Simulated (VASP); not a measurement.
# La2O (P-6m2) in VASP: single point with PBE

Aim: the single point of La2O with PBE.

Everything below comes from runs of VASP 6.6.1. Logs are shortened: lines on timing, memory, paths and dates and some standing lists are left out, and cuts for length are marked.

## (1) The cell of the first run

The structure is hexagonal, space group P-6m2 (No. 187). Conventional cell: a = 4.073 Å, b = 4.073 Å, c = 5.744 Å, α = 90.00°, β = 90.00°, γ = 120.00°. Within 3.8 Å of La (site symmetry -6m2) lie 2 O at 2.87 Å and 6 La at 3.71 Å. Within 3.1 Å of La (site symmetry -6m2) lie 3 O at 2.35 Å. O (site symmetry -6m2) has 5 La at 2.35 to 2.87 Å within 3.1 Å.

The cell was generated, and may not be a known phase.

## (2) Single point, PBE

Input file INCAR:

```
SYSTEM = La2O
PREC = Accurate
ENCUT = 600
EDIFF = 1E-6
ISMEAR = 0
SIGMA = 0.1
LREAL = .FALSE.
LASPH = .TRUE.
NELM = 200
ALGO = Normal
ISIF = 2
LWAVE = .FALSE.
LCHARG = .FALSE.
GGA = PE
NBANDS = 21
GGA_COMPAT = .FALSE.
LMAXMIX = 6
```

Input file KPOINTS:

```
Automatic mesh
0
G
  6 6 4
  0 0 0
```

Input file POSCAR:

```
La2O
1.0
    4.0727430052      0.0000000000      0.0000000000
   -2.0363715026      3.5270989056      0.0000000000
    0.0000000000      0.0000000000      5.7435730460
La O
2 1
Direct
    0.6666666667      0.3333333333      0.0000000000
    0.3333333333      0.6666666667      0.5000000000
    0.6666666667      0.3333333333      0.5000000000
```

Potentials or basis: VASP PAW PBE potentials, release 64 (La, O).

The run is started by

```bash
> cat potpaw_PBE.64/La/POTCAR potpaw_PBE.64/O/POTCAR > POTCAR
> mpirun -np 1 vasp_std > vasp.out
```

OUTCAR:

```text
SYSTEM = La2O
   PREC = Accurate
   ENCUT = 600
   EDIFF = 1E-6
   ISMEAR = 0
   LREAL = .FALSE.
   LASPH = .TRUE.
   NELM = 200
   ISIF = 2
   GGA = PE

 ion  position               nearest neighbor table
   1  0.667  0.333  0.000-
   2  0.333  0.667  0.500-   3 2.35   3 2.35   3 2.35
   3  0.667  0.333  0.500-   2 2.35   2 2.35   2 2.35

  LATTYP: Found a hexagonal cell.
 ALAT       =     4.0727430052
 C/A-ratio  =     1.4102468628

  Lattice vectors:

 A1 = (   4.0727430052,   0.0000000000,   0.0000000000)
 A2 = (  -2.0363715026,   3.5270989056,   0.0000000000)
 A3 = (   0.0000000000,   0.0000000000,   5.7435730460)

Analysis of symmetry for initial positions (statically):
=====================================================================
 Subroutine PRICEL returns:
 Original cell was already a primitive cell.

 Routine SETGRP: Setting up the symmetry group for a
 hexagonal supercell.

 Subroutine GETGRP returns: Found 12 space group operations
 (whereof 12 operations were pure point group operations)
 out of a pool of 24 trial point group operations.

The static configuration has the point symmetry D_3h.

Analysis of symmetry for dynamics (positions and initial velocities):
=====================================================================
 Subroutine PRICEL returns:
 Original cell was already a primitive cell.

 Routine SETGRP: Setting up the symmetry group for a
 hexagonal supercell.

 Subroutine GETGRP returns: Found 12 space group operations
 (whereof 12 operations were pure point group operations)
 out of a pool of 24 trial point group operations.

The dynamic configuration has the point symmetry D_3h.

 Subroutine INISYM returns: Found 12 space group operations
 (whereof 12 operations are pure point group operations),
 and found     1 'primitive' translations

----------------------------------------------------------------------------------------

                                     Primitive cell

  volume of cell :      82.5062

  direct lattice vectors                    reciprocal lattice vectors
     4.072743005  0.000000000  0.000000000     0.245534766  0.141759563  0.000000000
    -2.036371503  3.527098906  0.000000000     0.000000000  0.283519126  0.000000000
     0.000000000  0.000000000  5.743573046     0.000000000  0.000000000  0.174107649

  length of vectors
     4.072743005  4.072743005  5.743573046     0.283519126  0.283519126  0.174107649

  position of ions in fractional coordinates (direct lattice)
     0.666666667  0.333333333  0.000000000
     0.333333333  0.666666667  0.500000000
     0.666666667  0.333333333  0.500000000

  ion indices of the primitive-cell ions
   primitive index   ion index
                 1           1
                 2           2
                 3           3

----------------------------------------------------------------------------------------

 KPOINTS: Automatic mesh

Automatic generation of k-mesh.
 Grid dimensions read from file:
 generate k-points for:    6    6    4

 Generating k-lattice:

  Cartesian coordinates                     Fractional coordinates (reciprocal lattice)
     0.040922461  0.023626594  0.000000000     0.166666667  0.000000000  0.000000000
     0.000000000  0.047253188  0.000000000     0.000000000  0.166666667  0.000000000
     0.000000000  0.000000000  0.043526912     0.000000000  0.000000000  0.250000000

  Length of vectors
     0.047253188  0.047253188  0.043526912

  Shift w.r.t. Gamma in fractional coordinates (k-lattice)
     0.000000000  0.000000000  0.000000000

 Subroutine IBZKPT returns following result:
 ===========================================

 Found     21 irreducible k-points:

 Following reciprocal coordinates:
            Coordinates               Weight
  0.000000  0.000000  0.000000      1.000000
  0.166667 -0.000000  0.000000      6.000000
  0.333333 -0.000000  0.000000      6.000000
  0.500000 -0.000000  0.000000      3.000000
  0.166667  0.166667  0.000000      6.000000
  0.333333  0.166667  0.000000     12.000000
[... 13 lines left out ...]
  0.333333  0.166667  0.500000     12.000000
  0.333333  0.333333  0.500000      2.000000
   k-points           NKPTS =     21   k-points in BZ     NKDIM =     21   number of bands    NBANDS=     21
   number of dos      NEDOS =    301   number of ions     NIONS =      3
   total plane-waves  NPLWV =  62208
   dimension x,y,z NGX =    36 NGY =   36 NGZ =   48
   dimension x,y,z NGXF=    72 NGYF=   72 NGZF=   96
   ions per type =               2   1
   NGX,Y,Z   is equivalent  to a cutoff of  14.69, 14.69, 13.89 a.u.
   NGXF,Y,Z  is equivalent  to a cutoff of  29.39, 29.39, 27.79 a.u.
 SYSTEM =  La2O
   PREC   = accura    normal or accurate (medium, high low for compatibility)
   ISTART =      0    job   : 0-new  1-cont  2-samecut
   ICHARG =      2    charge: 1-file 2-atom 10-const
   ISPIN  =      1    spin polarized calculation?
   LNONCOLLINEAR =      F non collinear calculations
   LSORBIT =      F    spin-orbit coupling
   LASPH  =      T    aspherical Exc in radial PAW
   ENCUT  =  600.0 eV  44.10 Ry    6.64 a.u.   8.13  8.13 11.47*2*pi/ulx,y,z
   NELM   =    200;   NELMIN=  2; NELMDL= -5     # of ELM steps
   EDIFF  = 0.1E-05   stopping-criterion for ELM
   LREAL  =      F    real-space projection
   EDIFFG = 0.1E-04   stopping-criterion for IOM
   NSW    =      0    number of steps for IOM
   IBRION =     -1    ionic relax: 0-MD 1-quasi-New 2-CG
   NFREE  =      0    steps in history (QN), initial steepest desc. (CG)
   ISIF   =      2    stress and relaxation
   ISYM   =      2    0-nonsym 1-usesym 2-fastsym
   POTIM  = 0.5000    time-step for ionic-motion
   TEBEG  =    0.0;   TEEND  =   0.0 temperature during run
   PSTRESS=    0.0 pullay stress
   NELECT =      28.0000    total number of electrons
   NUPDOWN=      -1.0000    fix difference up-down
   EMIN   =  10.00;   EMAX   =-10.00  energy-range for DOS
   EFERMI =   0.00;   METHOD = LEGACY
   ISMEAR =     0;   SIGMA  =   0.10  broadening in eV -4-tet -1-fermi 0-gaus
   EFERMI_NEDOS =   21; number of points for ismear=-14 and -15
   IALGO  =     38    algorithm
   IMIX   =      4    mixing-type and parameters
     AMIX     =   0.40;   BMIX     =  1.00
     AMIX_MAG =   1.60;   BMIX_MAG =  1.00
  volume/ion in A,a.u.               =      27.50       185.59
  Fermi-wavevector in a.u.,A,eV,Ry     =   1.141910  2.157897 17.741435  1.303959
  Thomas-Fermi vector in A             =   2.278609
   LORBIT       =      0    0 simple, 1 ext, 2 COOP (PROOUT), +10 PAW based schemes
   GGA     = PE    functional components
   LHFCALC =     F    Hartree Fock is set to
   AEXX    =    0.0000 exact exchange contribution
   IVDW    =     0    specifies the selected vdW correction
   LEPSILON=     F    determine dielectric tensor
   LRPA    =     F    only Hartree local field effects (RPA)
 non-spin polarized calculation
 Gauss-broadening in eV      SIGMA  =   0.10
  energy-cutoff  :      600.00
  volume of cell :       82.51
 maximum number of plane-waves:      2777
 NGX is ok and might be reduce to    36

 number of electron      27.9999997 magnetization

 Free energy of the ion-electron system (eV)
  ---------------------------------------------------
  ext. energy  EPLUGINS =         0.00000000
  ---------------------------------------------------
  free energy    TOTEN  =       -20.19982654 eV

  energy without entropy =      -20.17963531  energy(sigma->0) =      -20.18973093

 E-fermi :   7.5644     XC(G=0):  -9.5670

 val. band max:        7.5561179022   @ k =   0.3333   0.1667   0.2500
 cond. band min:       7.6080287383   @ k =   0.1667   0.1667   0.0000
 fundamental gap:      0.0519108361
 Fermi energy:         7.5644215645

 k-point     1 :       0.0000    0.0000    0.0000
  band No.  band energies     occupation
      1     -25.5452      2.00000
      2     -24.9481      2.00000
      3     -11.1818      2.00000
      4      -9.7950      2.00000
      5      -8.9798      2.00000
      6      -8.9798      2.00000
[... 13 lines left out ...]
     20       8.9999      0.00000
     21       9.2509      0.00000

 k-point     2 :       0.1667   -0.0000    0.0000
  band No.  band energies     occupation
      1     -25.5284      2.00000
      2     -24.9290      2.00000
      3     -11.6315      2.00000
      4      -9.7111      2.00000
      5      -9.0700      2.00000
      6      -9.0326      2.00000
[... 13 lines left out ...]
     20       9.2397      0.00000
     21       9.2835      0.00000

 k-point     3 :       0.3333   -0.0000    0.0000
  band No.  band energies     occupation
      1     -25.4948      2.00000
      2     -24.8899      2.00000
      3     -12.2809      2.00000
      4      -9.5088      2.00000
      5      -9.3115      2.00000
      6      -9.1360      2.00000
[... 13 lines left out ...]
     20       9.2468      0.00000
     21       9.3290      0.00000

 k-point     4 :       0.5000   -0.0000    0.0000
  band No.  band energies     occupation
      1     -25.4781      2.00000
      2     -24.8698      2.00000
      3     -12.5443      2.00000
      4      -9.4308      2.00000
      5      -9.3738      2.00000
      6      -9.1865      2.00000
[... 13 lines left out ...]
     20       9.2347      0.00000
     21       9.3561      0.00000

 k-point     5 :       0.1667    0.1667    0.0000
  band No.  band energies     occupation
      1     -25.5032      2.00000
      2     -24.8998      2.00000
      3     -12.1301      2.00000
      4      -9.5657      2.00000
      5      -9.2616      2.00000
      6      -9.1096      2.00000
[... 13 lines left out ...]
     20       9.2427      0.00000
     21       9.2807      0.00000

 k-point     6 :       0.3333    0.1667    0.0000
  band No.  band energies     occupation
      1     -25.4781      2.00000
      2     -24.8698      2.00000
      3     -12.5248      2.00000
      4      -9.4233      2.00000
      5      -9.3757      2.00000
      6      -9.2297      2.00000
[... 13 lines left out ...]
     20       9.2055      0.00000
     21       9.3166      0.00000

 k-point     7 :       0.3333    0.3333    0.0000
  band No.  band energies     occupation
      1     -25.4698      2.00000
      2     -24.8596      2.00000
      3     -12.6262      2.00000
      4      -9.4866      2.00000
      5      -9.2918      2.00000
      6      -9.2816      2.00000
[... 13 lines left out ...]
     20       9.2081      0.00000
     21       9.3180      0.00000
[... 219 lines left out ...]
      1     -25.4864      2.00000
      2     -24.8983      2.00000
      3     -12.4110      2.00000
      4      -9.4845      2.00000
      5      -9.0540      2.00000
      6      -9.0131      2.00000
[... 13 lines left out ...]
     20       9.1547      0.00000
     21       9.3055      0.00000

 k-point    18 :       0.5000   -0.0000    0.5000
  band No.  band energies     occupation
      1     -25.4745      2.00000
      2     -24.8722      2.00000
      3     -12.6679      2.00000
      4      -9.6134      2.00000
      5      -9.0428      2.00000
      6      -9.0380      2.00000
[... 13 lines left out ...]
     20       9.2170      0.00000
     21       9.3186      0.00000

 k-point    19 :       0.1667    0.1667    0.5000
  band No.  band energies     occupation
      1     -25.4924      2.00000
      2     -24.9113      2.00000
      3     -12.2652      2.00000
      4      -9.3917      2.00000
      5      -9.0598      2.00000
      6      -9.0363      2.00000
[... 13 lines left out ...]
     20       9.1576      0.00000
     21       9.2957      0.00000

 k-point    20 :       0.3333    0.1667    0.5000
  band No.  band energies     occupation
      1     -25.4745      2.00000
      2     -24.8723      2.00000
      3     -12.6499      2.00000
      4      -9.5497      2.00000
      5      -9.1380      2.00000
      6      -9.0402      2.00000
[... 13 lines left out ...]
     20       9.2247      0.00000
     21       9.3111      0.00000

 k-point    21 :       0.3333    0.3333    0.5000
  band No.  band energies     occupation
      1     -25.4686      2.00000
      2     -24.8592      2.00000
      3     -12.7502      2.00000
      4      -9.5163      2.00000
      5      -9.2750      2.00000
      6      -9.1502      2.00000
[... 13 lines left out ...]
     20       9.2964      0.00000
     21       9.3639      0.00000

------------------------ aborting loop because EDIFF is reached ----------------------------------------

  FORCE on cell =-STRESS in cart. coord.  units (eV):
  Direction    XX          YY          ZZ          XY          YZ          ZX
  --------------------------------------------------------------------------------------
  -------------------------------------------------------------------------------------
  Total       -0.3335155     -0.3335155      0.1083510     -0.0000000      0.0000000      0.0000000
  in kB       -6.4764925     -6.4764925      2.1040541     -0.0000000      0.0000000      0.0000000
  external PRESSURE =      -3.6163103 kB  Pullay stress =       0.0000000 kB

 VOLUME and BASIS-vectors are now :
 -----------------------------------------------------------------------------
  energy-cutoff  :      600.00
  volume of cell :       82.51
      direct lattice vectors                 reciprocal lattice vectors
     4.072743005  0.000000000  0.000000000     0.245534766  0.141759563  0.000000000
    -2.036371503  3.527098906  0.000000000     0.000000000  0.283519126  0.000000000
     0.000000000  0.000000000  5.743573046     0.000000000  0.000000000  0.174107649

 POSITION                                       TOTAL-FORCE (eV/Angst)
 -----------------------------------------------------------------------------------
      2.03637      1.17570      0.00000         0.000000      0.000000      0.000000
     -0.00000      2.35140      2.87179         0.000000     -0.000000      0.000000
      2.03637      1.17570      2.87179        -0.000000      0.000000      0.000000
 -----------------------------------------------------------------------------------
    total drift:                               -0.000000      0.000000      0.000000

  FREE ENERGIE OF THE ION-ELECTRON SYSTEM (eV)
  ---------------------------------------------------
  free  energy   TOTEN  =       -20.1998265437 eV

  energy  without entropy=      -20.1796353117  energy(sigma->0) =      -20.18973093
```

Wall time 82 s (1 thread of Intel Xeon 8481C, shared host); peak memory 0.27 GiB.

Results:

* Free energy: -20.1998 eV
* Pressure: -0.4 GPa
* Band gap on the k mesh: zero (bands 14 and 15 overlap by 0.91 eV)

Caveat: spin-orbit coupling is left out, which moves the levels of the heavy elements.

The gap in the log of VASP goes by the Fermi energy; the results here count the filled bands.